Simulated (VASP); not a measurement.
Tl:

```
Tl
1.0
     3.53901    0.00000    0.00000
    -1.76951    3.06487    0.00000
     0.00000    0.00000    5.56249
Tl
2
Direct
  0.33333 0.66667 0.25000
  0.66667 0.33333 0.75000
```

Base run:

* Program: VASP 6.6.1
* Functional: r2SCAN
* Potentials or basis: VASP PAW PBE potentials, release 64 (Tl_d)
* Cutoff: 520 eV
* k mesh: 8 × 8 × 5
* Occupations: fermi-dirac, width 0.1 eV
* Spin: no spin polarisation

Its results: band gap on the k mesh zero (bands 13 and 14 overlap by 3.73 eV); pressure 0.2 GPa.

**Question.** After a change of settings the same cell gave: band gap on the k mesh zero (bands 13 and 14 overlap by 5.67 eV); pressure 1.3 GPa. Which change was it?
A. k mesh from 8 × 8 × 5 to 10 × 10 × 6; occupations from fermi-dirac, width 0.1 eV to fermi-dirac, width 0.03 eV
B. k mesh from 8 × 8 × 5 to 5 × 5 × 3; further incar settings from ALGO = Normal; EDIFF = 1e-06; NBANDS = 20 to ALGO = Normal; EDIFF = 1e-07; NBANDS = 20
C. k mesh from 8 × 8 × 5 to 4 × 4 × 2
D. k mesh from 8 × 8 × 5 to 10 × 10 × 6

**Answer.** C.

Caveats: some runs use coarse meshes; the PAW data sets were made with another functional, which shifts forces and pressure a little; spin-orbit coupling is left out, which moves the levels of the heavy elements.

Timing: 9 timed runs behind this (r2SCAN single point; inputs of 2 atoms) took 23 s to 4.4 min of wall time each (median 2.3 min), on one MPI rank of various Intel Xeon processors. Launch command: `mpirun -np 1 vasp_std > vasp.out`. The hosts were shared with other jobs.
